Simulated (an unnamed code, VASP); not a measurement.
## TiS2: VASP beside the unnamed code

The input POSCAR:

```
TiS2
1.0
    3.4447075514      0.0000000000      0.0000000000
   -1.7223537757      2.9832042481      0.0000000000
    0.0000000000      0.0000000000      5.7961074094
Ti S
1 2
Direct
    0.0000000000      0.0000000000      0.0000000000
    0.3333333333      0.6666666667      0.2404809016
    0.6666666667      0.3333333333      0.7595190984
```

Contents of INCAR.step1:

```
  PREC = Accurate
  ENCUT = 400
  EDIFF = 1E-5
  ISMEAR = -1
  SIGMA = 0.02
  LREAL = False
  LASPH = True
  NELM = 120
  ALGO = Normal
  ISIF = 2
  LWAVE = True
  LCHARG = False
  GGA = PE
  NBANDS = 19
  GGA_COMPAT = False
```

INCAR.step2

```
  PREC = Accurate
  ENCUT = 400
  EDIFF = 1E-6
  ISMEAR = -1
  SIGMA = 0.02
  LREAL = False
  LASPH = True
  NELM = 120
  ALGO = Normal
  ISIF = 2
  LWAVE = False
  LCHARG = False
  GGA = PE
  LHFCALC = True
  HFSCREEN = 0.2079
  PRECFOCK = Normal
  ISTART = 1
  NBANDS = 19
  GGA_COMPAT = False
```

Contents of KPOINTS:

```
regular mesh
0
Gamma
  6 6 4
```

Input for the unnamed code:

```yaml
crystal:
  lattice:
    - [3.4447075514, 0.0, 0.0]
    - [-1.7223537757, 2.9832042481, 0.0]
    - [0.0, 0.0, 5.7961074094]
  atoms:
    - { symbol: Ti, position: [0.0, 0.0, 0.0] }
    - { symbol: S, position: [0.3333333333, 0.6666666667, 0.2404809016] }
    - { symbol: S, position: [0.6666666667, 0.3333333333, 0.7595190984] }
kpoints:
  mp_grid: { grid: [6, 6, 4] }
  band_path:
    path:
      - [0.0, 0.0, 0.0]
      - [0.5, 0.0, 0.0]
      - [0.3333333333, 0.3333333333, 0.0]
      - [0.0, 0.0, 0.5]
      - [0.5, 0.0, 0.5]
      - [0.3333333333, 0.3333333333, 0.5]
    npoints: 1
hamiltonian:
  xc: hse06
scf:
  occupations: { method: fermi_dirac, width: 0.02 }
  n_extra_bands: 4
output:
  forces: true
  stress: true
  eigenvalues: true
```

Change from the starting cell: hydrostatic strain +1.0%.

Alike in both runs: task single point; functional HSE06; k mesh 6 × 6 × 4; occupations fermi-dirac, width 0.02 eV; no spin polarisation.

```csv
,VASP,unnamed code
version,VASP 6.6.1,unnamed code
potentials or method,"VASP PAW PBE potentials, release 64 (Ti_sv, S)","plane waves, PAW"
plane-wave cutoff (eV),400,420
valence electrons in the cell,24,24
```

```tsv
	VASP	unnamed code	unnamed code less VASP
gap on the k mesh at the Fermi level (eV)	0.75	0.76	+0.013
pressure (GPa)	-1.8	-1.4	+0.37
traceless stress, the component that is largest in VASP (GPa)	1.29	1.24	-0.057
rms of the force components (eV/Å)	0.108	0.110	+0.0020
```

Atom by atom the forces differ by 0.002 eV/Å (rms over components). The unnamed code's warnings: stress exchange threshold loose, stress scf threshold loose.
